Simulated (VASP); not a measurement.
# TaSi2 (P6_422) in VASP: single point with r2SCAN

Aim: the single point of TaSi2 with r2SCAN.

Everything below comes from runs of VASP 6.6.1. Logs are shortened: lines on timing, memory, paths and dates and some standing lists are left out, and cuts for length are marked.

### 1 The cell of the first run

It takes space group P6_422 (No. 181, hexagonal). Conventional cell: a = 5.019 Å, b = 5.019 Å, c = 6.227 Å, α = 90.00°, β = 90.00°, γ = 120.00°. Within 3.4 Å of Ta (site symmetry 222) lie 10 Si at 2.55 to 2.97 Å and 4 Ta at 3.26 Å. Within 3.4 Å of Si (site symmetry 2) lie 9 Si at 2.49 to 3.36 Å and 5 Ta at 2.55 to 2.97 Å.

### 2 Single point, r2SCAN (strain +0.050 along x and y, -0.050 along z)

POSCAR

```
TaSi2
1.0
    5.0189659174      0.0000000000      0.0000000000
   -2.5094829587      4.3465519852      0.0000000000
    0.0000000000      0.0000000000      6.2270176254
Ta Si
3 6
Direct
    0.5000000000      0.0000000000      0.0000000000
    0.5000000000      0.5000000000      0.6666666667
    0.0000000000      0.5000000000      0.3333333333
    0.1582725695      0.3165451391      0.0000000000
    0.8417274305      0.1582725695      0.6666666667
    0.6834548609      0.8417274305      0.3333333333
    0.8417274305      0.6834548609      0.0000000000
    0.1582725695      0.8417274305      0.6666666667
    0.3165451391      0.1582725695      0.3333333333
```

INCAR.step1

```
PREC = Accurate
ENCUT = 550
ISMEAR = 0
SIGMA = 0.15
LREAL = F
LASPH = T
NELM = 120
NBANDS = 38
GGA = PE
ALGO = Normal
EDIFF = 1E-5
LWAVE = T
LCHARG = F
GGA_COMPAT = F
```

INCAR.step2

```
PREC = Accurate
ENCUT = 550
EDIFF = 1E-6
ISMEAR = 0
SIGMA = 0.15
LREAL = F
LASPH = T
NELM = 120
ALGO = Normal
ISIF = 2
LWAVE = F
LCHARG = F
METAGGA = R2SCAN
LMIXTAU = T
NBANDS = 38
ISTART = 1
GGA_COMPAT = F
```

KPOINTS

```
Automatic mesh
0
Gamma
  12 12 6
```

Potentials or basis: VASP PAW PBE potentials, release 64 (Ta_pv, Si).

Run with:

```bash
> cat potpaw_PBE.64/Ta_pv/POTCAR potpaw_PBE.64/Si/POTCAR > POTCAR
> cp INCAR.step1 INCAR
> mpirun -np 1 vasp_std > vasp.out
> cp INCAR.step2 INCAR
> mpirun -np 1 vasp_std > vasp.out
```

OUTCAR:

```text
PREC = Accurate
   ENCUT = 550
   EDIFF = 1E-6
   ISMEAR = 0
   LREAL = F
   LASPH = T
   NELM = 120
   ISIF = 2
   METAGGA = R2SCAN
   ISTART = 1

 ion  position               nearest neighbor table
   1  0.500  0.000  0.000-   6 2.55   9 2.55   8 2.55   5 2.55   4 2.86   7 2.86   7 2.86   4 2.86
                             4 2.97   7 2.97   2 3.26   2 3.26   3 3.26   3 3.26
   2  0.500  0.500  0.667-   4 2.55   7 2.55   6 2.55   9 2.55   8 2.86   5 2.86   8 2.86   5 2.86
                             8 2.97   5 2.97   1 3.26   1 3.26   3 3.26   3 3.26
   3  0.000  0.500  0.333-   4 2.55   7 2.55   5 2.55   8 2.55   9 2.86   6 2.86   9 2.86   6 2.86
                             6 2.97   9 2.97   1 3.26   1 3.26   2 3.26   2 3.26
   4  0.158  0.317  0.000-   5 2.49   9 2.49   3 2.55   2 2.55   7 2.75   1 2.86   1 2.86   1 2.97
                             7 2.97   7 2.97
   5  0.842  0.158  0.667-   4 2.49   6 2.49   1 2.55   3 2.55   8 2.75   2 2.86   2 2.86   2 2.97
                             8 2.97   8 2.97
   6  0.683  0.842  0.333-   7 2.49   5 2.49   1 2.55   2 2.55   9 2.75   3 2.86   3 2.86   3 2.97
                             9 2.97   9 2.97
   7  0.842  0.683  0.000-   8 2.49   6 2.49   3 2.55   2 2.55   4 2.75   1 2.86   1 2.86   1 2.97
                             4 2.97   4 2.97
   8  0.158  0.842  0.667-   7 2.49   9 2.49   1 2.55   3 2.55   5 2.75   2 2.86   2 2.86   2 2.97
                             5 2.97   5 2.97
   9  0.317  0.158  0.333-   4 2.49   8 2.49   1 2.55   2 2.55   6 2.75   3 2.86   3 2.86   3 2.97
                             6 2.97   6 2.97

  LATTYP: Found a hexagonal cell.
 ALAT       =     5.0189659174
 C/A-ratio  =     1.2406973325

  Lattice vectors:

 A1 = (   5.0189659174,   0.0000000000,   0.0000000000)
 A2 = (  -2.5094829587,   4.3465519852,   0.0000000000)
 A3 = (   0.0000000000,   0.0000000000,   6.2270176254)

Analysis of symmetry for initial positions (statically):
=====================================================================
 Subroutine PRICEL returns:
 Original cell was already a primitive cell.

 Routine SETGRP: Setting up the symmetry group for a
 hexagonal supercell.

 Subroutine GETGRP returns: Found 12 space group operations
 (whereof  4 operations were pure point group operations)
 out of a pool of 24 trial point group operations.

The static configuration has the point symmetry D_2 .
 The point group associated with its full space group is D_6 .

Analysis of symmetry for dynamics (positions and initial velocities):
=====================================================================
 Subroutine PRICEL returns:
 Original cell was already a primitive cell.

 Routine SETGRP: Setting up the symmetry group for a
 hexagonal supercell.

 Subroutine GETGRP returns: Found 12 space group operations
 (whereof  4 operations were pure point group operations)
 out of a pool of 24 trial point group operations.

The dynamic configuration has the point symmetry D_2 .
 The point group associated with its full space group is D_6 .

 Subroutine INISYM returns: Found 12 space group operations
 (whereof  4 operations are pure point group operations),
 and found     1 'primitive' translations

----------------------------------------------------------------------------------------

                                     Primitive cell

  volume of cell :     135.8436

  direct lattice vectors                    reciprocal lattice vectors
     5.018965917  0.000000000  0.000000000     0.199244230  0.115033710  0.000000000
    -2.509482959  4.346551985  0.000000000     0.000000000  0.230067420  0.000000000
     0.000000000  0.000000000  6.227017625     0.000000000  0.000000000  0.160590520

  length of vectors
     5.018965917  5.018965917  6.227017625     0.230067420  0.230067420  0.160590520

  position of ions in fractional coordinates (direct lattice)
     0.500000000  0.000000000  0.000000000
     0.500000000  0.500000000  0.666666667
     0.000000000  0.500000000  0.333333333
     0.158272569  0.316545139  0.000000000
     0.841727431  0.158272569  0.666666667
     0.683454861  0.841727431  0.333333333
     0.841727431  0.683454861  0.000000000
     0.158272569  0.841727431  0.666666667
     0.316545139  0.158272569  0.333333333

  ion indices of the primitive-cell ions
   primitive index   ion index
                 1           1
                 2           2
                 3           3
                 4           4
                 5           5
                 6           6
                 7           7
                 8           8
                 9           9

----------------------------------------------------------------------------------------

 KPOINTS: Automatic mesh

Automatic generation of k-mesh.
 Grid dimensions read from file:
 generate k-points for:   12   12    6

 Generating k-lattice:

  Cartesian coordinates                     Fractional coordinates (reciprocal lattice)
     0.016603686  0.009586142  0.000000000     0.083333333  0.000000000  0.000000000
     0.000000000  0.019172285  0.000000000     0.000000000  0.083333333  0.000000000
     0.000000000  0.000000000  0.026765087     0.000000000  0.000000000  0.166666667

  Length of vectors
     0.019172285  0.019172285  0.026765087

  Shift w.r.t. Gamma in fractional coordinates (k-lattice)
     0.000000000  0.000000000  0.000000000

 Subroutine IBZKPT returns following result:
 ===========================================

 Found     76 irreducible k-points:

 Following reciprocal coordinates:
            Coordinates               Weight
  0.000000  0.000000  0.000000      1.000000
  0.083333  0.000000  0.000000      6.000000
  0.166667  0.000000  0.000000      6.000000
  0.250000  0.000000  0.000000      6.000000
  0.333333  0.000000  0.000000      6.000000
  0.416667  0.000000  0.000000      6.000000
[... 16 lines left out ...]
  0.250000  0.000000  0.166667     12.000000
  0.333333  0.000000  0.166667     12.000000
 [... further k-points ...]
   k-points           NKPTS =     76   k-points in BZ     NKDIM =     76   number of bands    NBANDS=     38
   number of dos      NEDOS =    301   number of ions     NIONS =      9
   total plane-waves  NPLWV =  76800
   dimension x,y,z NGX =    40 NGY =   40 NGZ =   48
   dimension x,y,z NGXF=    80 NGYF=   80 NGZF=   96
   ions per type =               3   6
   NGX,Y,Z   is equivalent  to a cutoff of  13.25, 13.25, 12.81 a.u.
   NGXF,Y,Z  is equivalent  to a cutoff of  26.50, 26.50, 25.63 a.u.
 SYSTEM =  unknown system
   PREC   = accura    normal or accurate (medium, high low for compatibility)
   ISTART =      1    job   : 0-new  1-cont  2-samecut
   ICHARG =      0    charge: 1-file 2-atom 10-const
   ISPIN  =      1    spin polarized calculation?
   LNONCOLLINEAR =      F non collinear calculations
   LSORBIT =      F    spin-orbit coupling
   LASPH  =      T    aspherical Exc in radial PAW
   ENCUT  =  550.0 eV  40.42 Ry    6.36 a.u.   9.60  9.60 11.91*2*pi/ulx,y,z
   NELM   =    120;   NELMIN=  2; NELMDL=  0     # of ELM steps
   EDIFF  = 0.1E-05   stopping-criterion for ELM
   LREAL  =      F    real-space projection
   EDIFFG = 0.1E-04   stopping-criterion for IOM
   NSW    =      0    number of steps for IOM
   IBRION =     -1    ionic relax: 0-MD 1-quasi-New 2-CG
   NFREE  =      0    steps in history (QN), initial steepest desc. (CG)
   ISIF   =      2    stress and relaxation
   ISYM   =      2    0-nonsym 1-usesym 2-fastsym
   POTIM  = 0.5000    time-step for ionic-motion
   TEBEG  =    0.0;   TEEND  =   0.0 temperature during run
   PSTRESS=    0.0 pullay stress
   NELECT =      57.0000    total number of electrons
   NUPDOWN=      -1.0000    fix difference up-down
   EMIN   =  10.00;   EMAX   =-10.00  energy-range for DOS
   EFERMI =   0.00;   METHOD = LEGACY
   ISMEAR =     0;   SIGMA  =   0.15  broadening in eV -4-tet -1-fermi 0-gaus
   EFERMI_NEDOS =   21; number of points for ismear=-14 and -15
   IALGO  =     38    algorithm
   IMIX   =      4    mixing-type and parameters
     AMIX     =   0.40;   BMIX     =  1.00
     AMIX_MAG =   1.60;   BMIX_MAG =  1.00
  volume/ion in A,a.u.               =      15.09       101.86
  Fermi-wavevector in a.u.,A,eV,Ry     =   1.225613  2.316073 20.437683  1.502127
  Thomas-Fermi vector in A             =   2.360644
   LORBIT       =      0    0 simple, 1 ext, 2 COOP (PROOUT), +10 PAW based schemes
   METAGGA = R2SCAN    functional components
   LHFCALC =     F    Hartree Fock is set to
   AEXX    =    0.0000 exact exchange contribution
   IVDW    =     0    specifies the selected vdW correction
   LEPSILON=     F    determine dielectric tensor
   LRPA    =     F    only Hartree local field effects (RPA)
 non-spin polarized calculation
 Gauss-broadening in eV      SIGMA  =   0.15
  energy-cutoff  :      550.00
  volume of cell :      135.84
 maximum number of plane-waves:      4014
 NGX is ok and might be reduce to    40

 number of electron      57.0000001 magnetization

 Free energy of the ion-electron system (eV)
  ---------------------------------------------------
  ext. energy  EPLUGINS =         0.00000000
  ---------------------------------------------------
  free energy    TOTEN  =      -201.45655878 eV

  energy without entropy =     -201.42166555  energy(sigma->0) =     -201.43911216

 E-fermi :   8.7919     XC(G=0): -12.7436

 val. band max:        8.7873252629   @ k =   0.2500   0.2500   0.5000
 cond. band min:       8.7951090189   @ k =   0.3333   0.1667   0.3333
 fundamental gap:      0.0077837560
 Fermi energy:         8.7918972713

 k-point     1 :       0.0000    0.0000    0.0000
  band No.  band energies     occupation
      1     -26.9061      2.00000
      2     -26.8369      2.00000
      3     -26.8369      2.00000
      4     -26.8113      2.00000
      5     -26.8113      2.00000
      6     -26.7304      2.00000
[... 30 lines left out ...]
     37      12.7922      0.00000
     38      12.9947      0.00000
[... 941 lines left out ...]
     37      12.6101      0.00000
     38      12.9506      0.00000

 [... further k-points ...]

------------------------ aborting loop because EDIFF is reached ----------------------------------------

  FORCE on cell =-STRESS in cart. coord.  units (eV):
  Direction    XX          YY          ZZ          XY          YZ          ZX
  --------------------------------------------------------------------------------------
  -------------------------------------------------------------------------------------
  Total      -11.6759591    -11.6759591     15.0506026     -0.0000000      0.0000000      0.0000000
  in kB     -137.7095086   -137.7095086    177.5109922     -0.0000000      0.0000000      0.0000000
  external PRESSURE =     -32.6360084 kB  Pullay stress =       0.0000000 kB

 VOLUME and BASIS-vectors are now :
 -----------------------------------------------------------------------------
  energy-cutoff  :      550.00
  volume of cell :      135.84
      direct lattice vectors                 reciprocal lattice vectors
     5.018965917  0.000000000  0.000000000     0.199244230  0.115033710  0.000000000
    -2.509482959  4.346551985  0.000000000     0.000000000  0.230067420  0.000000000
     0.000000000  0.000000000  6.227017625     0.000000000  0.000000000  0.160590520

 POSITION                                       TOTAL-FORCE (eV/Angst)
 -----------------------------------------------------------------------------------
      2.50948      0.00000      0.00000         0.000000      0.000000     -0.000000
      1.25474      2.17328      4.15135        -0.000000      0.000000      0.000000
     -1.25474      2.17328      2.07567         0.000000      0.000000     -0.000000
     -0.00000      1.37588      0.00000        -0.000000     -0.211384      0.000000
      3.82742      0.68794      4.15135         0.183064     -0.105692     -0.000000
      1.31794      3.65861      2.07567         0.183064      0.105692     -0.000000
      2.50948      2.97067      0.00000         0.000000      0.211384     -0.000000
     -1.31794      3.65861      4.15135        -0.183064      0.105692     -0.000000
      1.19155      0.68794      2.07567        -0.183064     -0.105692     -0.000000
 -----------------------------------------------------------------------------------
    total drift:                                0.000000     -0.000000     -0.000000

  FREE ENERGIE OF THE ION-ELECTRON SYSTEM (eV)
  ---------------------------------------------------
  free  energy   TOTEN  =      -201.4565587780 eV

  energy  without entropy=     -201.4216655497  energy(sigma->0) =     -201.43911216
```

Run time: 53 min. Hardware: 1 thread of Oxide Virtual Turin-like, shared host; peak memory 0.48 GiB.

What came out:

| Item | Value |
| --- | --- |
| Free energy | -201.4566 eV |
| Pressure | -3.3 GPa |
| Largest force | 0.211 eV/Å |
| Band gap on the k mesh | zero (an odd number of electrons rules out a gap without spin polarisation) |

Forces on the atoms (eV/Å):
```
Ta   0.000  0.000  0.000
Ta   0.000  0.000  0.000
Ta   0.000  0.000  0.000
Si   0.000 -0.211  0.000
Si   0.183 -0.106  0.000
Si   0.183  0.106  0.000
Si   0.000  0.211  0.000
Si  -0.183  0.106  0.000
Si  -0.183 -0.106  0.000
```

Stress tensor (GPa, compression positive):
```
-13.77   0.00   0.00
  0.00 -13.77   0.00
  0.00   0.00  17.75
```

Caveat: the cell differs from its parent crystal (strain +0.050 along x and y, -0.050 along z); the stress differs along the axes, from -14 to 18 GPa; the PAW data sets were made with another functional, which shifts forces and pressure a little; spin-orbit coupling is left out, which moves the levels of the heavy elements; an odd number of electrons without spin polarisation forces a metal; a magnetic or distorted state may lie lower.
